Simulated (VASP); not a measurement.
A run of VASP 6.6.1:

File INCAR:

```
  PREC = Accurate
  ENCUT = 600
  EDIFF = 1E-6
  ISMEAR = -1
  SIGMA = 0.05
  LREAL = False
  LASPH = True
  NELM = 150
  ALGO = Normal
  ISIF = 3
  LWAVE = False
  LCHARG = False
  LMAXMIX = 4
  LDAU = True
  LDAUTYPE = 2
  LDAUL = 2 -1
  LDAUU = 5 0
  LDAUJ = 0 0
  LDAUPRINT = 1
  GGA = PS
  IBRION = 2
  NSW = 60
  EDIFFG = -0.01
```

File KPOINTS:

```
regular mesh
0
Gamma
  12 12 12
```

File POSCAR:

```
Si2W
1.0
   -1.6069000000      1.6069000000      3.9149500000
    1.6069000000     -1.6069000000      3.9149500000
    1.6069000000      1.6069000000     -3.9149500000
W Si
1 2
Direct
    0.0000000000      0.0000000000      0.0000000000
    0.6653000000      0.6653000000      0.0000000000
    0.3347000000      0.3347000000      0.0000000000
```

Potentials or basis: VASP PAW PBE potentials, release 64 (W_sv, Si).

Run with:

```console
$ cat potpaw_PBE.64/W_sv/POTCAR potpaw_PBE.64/Si/POTCAR > POTCAR
$ mpirun -np 1 vasp_std > vasp.out
```

Hardware: 1 thread of Intel Xeon 8259CL (shared host).

Task: Estimate the wall time of this run.

Result: Wall time 13 min on 1 thread of Intel Xeon 8259CL, on a shared host, peak memory 0.3 GiB. Counts: scf iterations 44, k points 163, ion steps 7.
